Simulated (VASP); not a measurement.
# MgAl35N36 (a cell with a defect) in VASP: a series of runs, part 2 of 2

VASP 6.6.1.

## 3. Relaxation of the atoms, PBE

The input, INCAR:

```
SYSTEM = MgAl35N36
PREC = Accurate
ENCUT = 520
EDIFF = 1E-6
ISMEAR = 0
SIGMA = 0.01
LREAL = Auto
LASPH = .True.
NELM = 60
ALGO = Normal
ISIF = 2
LWAVE = .False.
LCHARG = .False.
GGA = PE
IBRION = 2
NSW = 100
EDIFFG = -0.03
NELECT = 286.0
LUSENCCL = .False.
```

The input, KPOINTS:

```
Automatic mesh
0
Gamma
  1 1 1
  0.25 0.25 0.25
```

The input, POSCAR:

```
MgAl35N36
1.0
    9.3892708700      0.0000000900      0.0000000000
   -4.6946355100      8.1313470500      0.0000000000
    0.0000000000      0.0000000000     10.0348065900
Al N Mg
35 36 1
Direct
    0.2222222200      0.1111111100      0.2496176900
    0.1111111100      0.2222222200      0.4996176900
    0.2222222200      0.1111111100      0.7496176900
    0.1111111100      0.2222222200      0.9996176900
    0.2222222200      0.4444444400      0.2496176900
    0.1111111100      0.5555555600      0.4996176900
    0.2222222200      0.4444444400      0.7496176900
    0.1111111100      0.5555555600      0.9996176900
    0.2222222200      0.7777777800      0.2496176900
    0.1111111100      0.8888888900      0.4996176900
    0.2222222200      0.7777777800      0.7496176900
    0.1111111100      0.8888888900      0.9996176900
    0.5555555600      0.1111111100      0.2496176900
    0.4444444400      0.2222222200      0.4996176900
    0.5555555600      0.1111111100      0.7496176900
    0.4444444400      0.2222222200      0.9996176900
    0.5555555600      0.4444444400      0.2496176900
    0.5555555600      0.4444444400      0.7496176900
    0.4444444400      0.5555555600      0.9996176900
    0.5555555600      0.7777777800      0.2496176900
    0.4444444400      0.8888888900      0.4996176900
    0.5555555600      0.7777777800      0.7496176900
    0.4444444400      0.8888888900      0.9996176900
    0.8888888900      0.1111111100      0.2496176900
    0.7777777800      0.2222222200      0.4996176900
    0.8888888900      0.1111111100      0.7496176900
    0.7777777800      0.2222222200      0.9996176900
    0.8888888900      0.4444444400      0.2496176900
    0.7777777800      0.5555555600      0.4996176900
    0.8888888900      0.4444444400      0.7496176900
    0.7777777800      0.5555555600      0.9996176900
    0.8888888900      0.7777777800      0.2496176900
    0.7777777800      0.8888888900      0.4996176900
    0.8888888900      0.7777777800      0.7496176900
    0.7777777800      0.8888888900      0.9996176900
    0.2222222200      0.1111111100      0.4403823100
    0.1111111100      0.2222222200      0.1903823100
    0.2222222200      0.1111111100      0.9403823100
    0.1111111100      0.2222222200      0.6903823100
    0.2222222200      0.4444444400      0.4403823100
    0.1111111100      0.5555555600      0.1903823100
    0.2222222200      0.4444444400      0.9403823100
    0.1111111100      0.5555555600      0.6903823100
    0.2222222200      0.7777777800      0.4403823100
    0.1111111100      0.8888888900      0.1903823100
    0.2222222200      0.7777777800      0.9403823100
    0.1111111100      0.8888888900      0.6903823100
    0.5555555600      0.1111111100      0.4403823100
    0.4444444400      0.2222222200      0.1903823100
    0.5555555600      0.1111111100      0.9403823100
    0.4444444400      0.2222222200      0.6903823100
    0.5555555600      0.4444444400      0.4403823100
    0.4444444400      0.5555555600      0.1903823100
    0.5555555600      0.4444444400      0.9403823100
    0.4444444400      0.5555555600      0.6903823100
    0.5555555600      0.7777777800      0.4403823100
    0.4444444400      0.8888888900      0.1903823100
    0.5555555600      0.7777777800      0.9403823100
    0.4444444400      0.8888888900      0.6903823100
    0.8888888900      0.1111111100      0.4403823100
    0.7777777800      0.2222222200      0.1903823100
    0.8888888900      0.1111111100      0.9403823100
    0.7777777800      0.2222222200      0.6903823100
    0.8888888900      0.4444444400      0.4403823100
    0.7777777800      0.5555555600      0.1903823100
    0.8888888900      0.4444444400      0.9403823100
    0.7777777800      0.5555555600      0.6903823100
    0.8888888900      0.7777777800      0.4403823100
    0.7777777800      0.8888888900      0.1903823100
    0.8888888900      0.7777777800      0.9403823100
    0.7777777800      0.8888888900      0.6903823100
    0.4444444400      0.5555555600      0.4996176900
```

Potentials or basis: VASP PAW PBE potentials, release 64 (Al, N, Mg).

Command:

```bash
$ cat potpaw_PBE.64/Al/POTCAR potpaw_PBE.64/N/POTCAR potpaw_PBE.64/Mg/POTCAR > POTCAR
$ mpirun -np 1 vasp_std > vasp.out
```

OUTCAR:

```text
SYSTEM = MgAl35N36
   PREC = Accurate
   ENCUT = 520
   EDIFF = 1E-6
   ISMEAR = 0
   LREAL = Auto
   LASPH = .True.
   NELM = 60
   ISIF = 2
   GGA = PE
   IBRION = 2
   NSW = 100
   EDIFFG = -0.03
   NELECT = 286.0

 ion  position               nearest neighbor table
   1  0.222  0.111  0.250-  37 1.90  45 1.90  49 1.90  36 1.91   2 3.09   4 3.09  10 3.09  12 3.09
                            14 3.09  16 3.09   5 3.13   9 3.13  24 3.13  32 3.13  17 3.13  13 3.13
   2  0.111  0.222  0.500-  36 1.90  40 1.90  60 1.90  39 1.91   1 3.09   3 3.09   5 3.09   7 3.09
                            24 3.09  26 3.09  10 3.13  14 3.13  25 3.13  33 3.13  72 3.13   6 3.13
   3  0.222  0.111  0.750-  39 1.90  47 1.90  51 1.90  38 1.91   2 3.09   4 3.09  10 3.09  12 3.09
                            14 3.09  16 3.09   7 3.13  11 3.13  26 3.13  34 3.13  18 3.13  15 3.13
   4  0.111  0.222  1.000-  38 1.90  42 1.90  62 1.90  37 1.91   1 3.09   3 3.09   5 3.09   7 3.09
                            24 3.09  26 3.09  12 3.13  16 3.13  27 3.13  35 3.13  19 3.13   8 3.13
[... 948 lines left out ...]

 val. band max:        5.6516370986   @ k =   0.2500   0.2500   0.2500
 cond. band min:       5.6876930999   @ k =   0.2500   0.2500   0.2500
 fundamental gap:      0.0360560013
 Fermi energy:         5.6696650992

 k-point     1 :       0.2500    0.2500    0.2500
  band No.  band energies     occupation
      1      -8.9106      2.00000
      2      -8.6098      2.00000
      3      -8.5864      2.00000
      4      -8.4621      2.00000
      5      -8.2054      2.00000
      6      -8.1453      2.00000
[... 147 lines left out ...]
    154      11.8611      0.00000
    155      11.9100      0.00000
 [bands above 155 left out]

------------------------ aborting loop because EDIFF is reached ----------------------------------------

  FORCE on cell =-STRESS in cart. coord.  units (eV):
  Direction    XX          YY          ZZ          XY          YZ          ZX
  --------------------------------------------------------------------------------------
  -------------------------------------------------------------------------------------
  Total       -2.6389521     -2.6389521     -7.5549796     -0.0000000     -0.0000000      0.0000000
  in kB       -5.5187245     -5.5187245    -15.7993968     -0.0000000     -0.0000000      0.0000000
  external PRESSURE =      -8.9456153 kB  Pullay stress =       0.0000000 kB
[... 87 lines left out ...]
  FREE ENERGIE OF THE ION-ELECTRON SYSTEM (eV)
  ---------------------------------------------------
  free  energy   TOTEN  =      -537.1472682623 eV

  energy  without entropy=     -537.1468307807  energy(sigma->0) =     -537.14704952

 reached required accuracy - stopping structural energy minimisation
```

OSZICAR:

```text
N       E                     dE             d eps       ncg     rms          rms(c)
DAV:   1     0.130312879179E+04    0.13031E+04   -0.13425E+05   360   0.144E+03
DAV:   2    -0.476733969263E+03   -0.17799E+04   -0.17308E+04   460   0.286E+02
DAV:   3    -0.613492608343E+03   -0.13676E+03   -0.13540E+03   416   0.848E+01
[... 114 lines left out ...]
DAV:   3    -0.537147364175E+03   -0.12641E-04   -0.99826E-04   432   0.400E-02    0.112E-01
DAV:   4    -0.537147286500E+03    0.77675E-04   -0.77092E-04   416   0.302E-02    0.310E-02
DAV:   5    -0.537147270040E+03    0.16460E-04   -0.12079E-04   408   0.259E-02    0.175E-02
DAV:   6    -0.537147268394E+03    0.16465E-05   -0.45256E-05   424   0.151E-02    0.884E-03
DAV:   7    -0.537147268262E+03    0.13162E-06   -0.80711E-06   392   0.715E-03
  10 F= -.53714727E+03 E0= -.53714705E+03  d E =-.624757E-03
```

CONTCAR:

```text
MgAl35N36
    1.000000000000000
     9.3892708700000007    0.0000000900000000    0.0000000000000000
    -4.6946355100000003    8.1313470500000005    0.0000000000000000
     0.0000000000000000    0.0000000000000000   10.0348065900000005
  Al              N               Mg
    35    36     1
Direct
     0.2220700052484609    0.1108066804969269    0.2493859058051695
     0.1097164279083940    0.2207172717783106    0.4997943889650079
     0.2220502625905270    0.1107671951810590    0.7495685196095643
     0.1102854929362147    0.2207460378519074    0.9992424492242882
     0.2202412820946587    0.4434539710473280    0.2485994976794634
     0.1097164279083940    0.5556658261300813    0.4997943889650079
[... 64 lines left out ...]
     0.7782932066405254    0.8892512026603984    0.6909087286752965
     0.4444444399999981    0.5555555600000019    0.4960172164280324

  0.00000000E+00  0.00000000E+00  0.00000000E+00
  0.00000000E+00  0.00000000E+00  0.00000000E+00
  0.00000000E+00  0.00000000E+00  0.00000000E+00
  0.00000000E+00  0.00000000E+00  0.00000000E+00
  0.00000000E+00  0.00000000E+00  0.00000000E+00
  0.00000000E+00  0.00000000E+00  0.00000000E+00
[... 64 lines left out ...]
  0.00000000E+00  0.00000000E+00  0.00000000E+00
  0.00000000E+00  0.00000000E+00  0.00000000E+00
```

Wall time 8 min (1 × NVIDIA H100 80GB with 1 thread of AMD EPYC 7R13 (Zen 3), shared host); peak memory 1.6 GiB.

What came out:

- Free energy: -537.1473 eV
- Energy gained by relaxing: 9.6 meV/atom
- Ionic steps: 10
- Largest force after relaxing: 0.021 eV/Å

Forces on the atoms (eV/Å):
```
Al   0.000  0.006  0.000
Al   0.000  0.008  0.001
Al   0.000  0.009 -0.005
Al   0.000  0.000  0.000
Al   0.004  0.002 -0.010
Al   0.007 -0.004  0.001
Al   0.011  0.006  0.013
Al   0.000  0.000  0.000
Al   0.005 -0.003  0.000
Al   0.000  0.000 -0.014
Al   0.007 -0.004 -0.005
Al   0.000  0.000  0.001
Al  -0.003 -0.002 -0.005
Al   0.000  0.008  0.001
Al  -0.010 -0.006  0.000
Al   0.000  0.000  0.000
Al  -0.004  0.002 -0.010
Al  -0.011  0.006  0.013
Al   0.000  0.000  0.021
Al   0.000 -0.004 -0.010
Al   0.007 -0.004  0.001
Al   0.000 -0.013  0.013
Al   0.000  0.000  0.000
Al   0.003 -0.002 -0.005
Al   0.000  0.000 -0.017
Al   0.010 -0.006  0.000
Al   0.000  0.000 -0.007
Al   0.000  0.004 -0.005
Al  -0.007 -0.004  0.001
Al   0.000  0.012  0.000
Al   0.000  0.000  0.000
Al  -0.005 -0.003  0.000
Al  -0.007 -0.004  0.001
Al  -0.007 -0.004 -0.005
Al   0.000  0.000  0.000
N    0.000  0.000  0.007
N    0.004 -0.001 -0.004
N    0.000 -0.004 -0.003
N   -0.002  0.004  0.003
N   -0.001  0.000 -0.002
N    0.001  0.004 -0.004
N    0.010  0.006  0.005
N    0.003 -0.004  0.003
N    0.000  0.000  0.007
N    0.000  0.000 -0.003
N   -0.004  0.002 -0.003
N    0.000  0.000 -0.009
N    0.001  0.000  0.009
N   -0.004 -0.001 -0.004
N   -0.001  0.000 -0.001
N    0.002  0.004  0.003
N    0.001  0.000 -0.002
N    0.000  0.000  0.014
N   -0.010  0.006  0.005
N    0.000  0.000 -0.004
N    0.000  0.001 -0.002
N   -0.003 -0.003 -0.004
N    0.000 -0.011  0.005
N    0.004 -0.001  0.003
N   -0.001  0.000  0.009
N    0.000  0.000  0.007
N    0.001  0.000 -0.001
N    0.000  0.000 -0.017
N    0.000 -0.001  0.009
N   -0.001  0.004 -0.004
N    0.000  0.001 -0.001
N   -0.003 -0.004  0.003
N    0.000  0.000  0.007
N    0.003 -0.003 -0.004
N    0.004  0.002 -0.003
N   -0.004 -0.001  0.003
Mg   0.000  0.000  0.003
```

Step by step:
| step | energy change (eV) | largest force (eV/Å) | pressure (GPa) |
| --- | --- | --- | --- |
| 1 | 0.0000 | 2.7550 | -0.96 |
| 2 | -0.5866 | 0.6146 | -0.87 |
| 3 | -0.5999 | 0.4860 | -0.91 |
| 4 | -0.6751 | 0.1506 | -0.91 |
| 5 | -0.6753 | 0.1679 | -0.91 |
| 6 | -0.6895 | 0.0559 | -0.90 |
| 7 | -0.6901 | 0.0768 | -0.90 |
| 8 | -0.6923 | 0.0314 | -0.89 |
| 9 | -0.6923 | 0.0325 | -0.89 |
| 10 | -0.6929 | 0.0211 | -0.89 |

Final structure:
```
Al N Mg
1.0
     9.38927    0.00000    0.00000
    -4.69464    8.13135    0.00000
     0.00000    0.00000   10.03481
Al N Mg
35 36 1
Direct
  0.22207 0.11081 0.24939
  0.10972 0.22072 0.49979
  0.22205 0.11077 0.74957
  0.11029 0.22075 0.99924
  0.22024 0.44345 0.24860
  0.10972 0.55567 0.49979
  0.21932 0.44299 0.75015
  0.11029 0.55621 0.99924
  0.22207 0.77793 0.24939
  0.11111 0.88889 0.49946
  0.22205 0.77795 0.74957
  0.11111 0.88889 0.99966
  0.55602 0.11134 0.24952
  0.44433 0.22072 0.49979
  0.55610 0.11138 0.74969
  0.44379 0.22075 0.99924
  0.55655 0.44345 0.24860
  0.55701 0.44299 0.75015
  0.44444 0.55556 0.99877
  0.55655 0.77976 0.24860
  0.44433 0.89028 0.49979
  0.55701 0.78068 0.75015
  0.44379 0.88971 0.99924
  0.88866 0.11134 0.24952
  0.77778 0.22222 0.49952
  0.88862 0.11138 0.74969
  0.77778 0.22222 0.99996
  0.88866 0.44398 0.24952
  0.77928 0.55567 0.49979
  0.88862 0.44390 0.74969
  0.77925 0.55621 0.99924
  0.88919 0.77793 0.24939
  0.77928 0.89028 0.49979
  0.88923 0.77795 0.74957
  0.77925 0.88971 0.99924
  0.22213 0.11092 0.44053
  0.11073 0.22123 0.18957
  0.22207 0.11081 0.94019
  0.11075 0.22171 0.69091
  0.20588 0.43627 0.43687
  0.11073 0.55617 0.18957
  0.22132 0.44399 0.94241
  0.11075 0.55571 0.69091
  0.22213 0.77787 0.44053
  0.11111 0.88889 0.19020
  0.22207 0.77793 0.94019
  0.11111 0.88889 0.69028
  0.55566 0.11116 0.43996
  0.44383 0.22123 0.18957
  0.55588 0.11127 0.94011
  0.44429 0.22171 0.69091
  0.56373 0.43627 0.43687
  0.44444 0.55556 0.19159
  0.55601 0.44399 0.94241
  0.44444 0.55556 0.70607
  0.56373 0.79412 0.43687
  0.44383 0.88927 0.18957
  0.55601 0.77868 0.94241
  0.44429 0.88925 0.69091
  0.88884 0.11116 0.43996
  0.77778 0.22222 0.19027
  0.88873 0.11127 0.94011
  0.77778 0.22222 0.69017
  0.88884 0.44434 0.43996
  0.77877 0.55617 0.18957
  0.88873 0.44412 0.94011
  0.77829 0.55571 0.69091
  0.88908 0.77787 0.44053
  0.77877 0.88927 0.18957
  0.88919 0.77793 0.94019
  0.77829 0.88925 0.69091
  0.44444 0.55556 0.49602
```

Caveat: the k points lie up to 0.77 Å⁻¹ apart; the cell carries a net charge on a neutralising background, which shifts energy and pressure; the cell is charged against a uniform background, so pressure and absolute levels hang on convention.
